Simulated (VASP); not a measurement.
The system is RbCl.

```
CELL_PARAMETERS angstrom
0.00000 3.27400 3.27400
3.27400 0.00000 3.27400
3.27400 3.27400 0.00000
ATOMIC_POSITIONS crystal
Rb 0.00000 0.00000 0.00000
Cl 0.50000 0.50000 0.50000
```

Base run:

```yaml
Program: VASP 6.6.1
Functional: RPBE
Potentials_or_basis: VASP PAW PBE potentials, release 64 (Rb_sv, Cl)
Cutoff: 500 eV
k_mesh: 7 × 7 × 7
Occupations: gaussian, width 0.1 eV
Spin: no spin polarisation
```

Its results: band gap on the k mesh 5.40 eV, direct; pressure 2.6 GPa.

Task: The run is repeated on the same cell with these changes: functional from RPBE to PBEsol. What comes out?

Result: Band gap on the k mesh 4.89 eV, direct; pressure 0.0 GPa.

PBEsol binds more tightly than RPBE, so the same cell stands under less pressure.

Caveats: the PAW data sets were made with another functional, which shifts forces and pressure a little.

A k mesh can miss the band edges.

Wall time of the runs with 2 atoms in the input: PBEsol single point, 49 s; RPBE single point, 51 s. They ran on one MPI rank of AMD EPYC 7R13. Launch command: `mpirun -np 1 vasp_std > vasp.out`. Each time covers all that its run computed. The hosts were shared, so the times are rough.
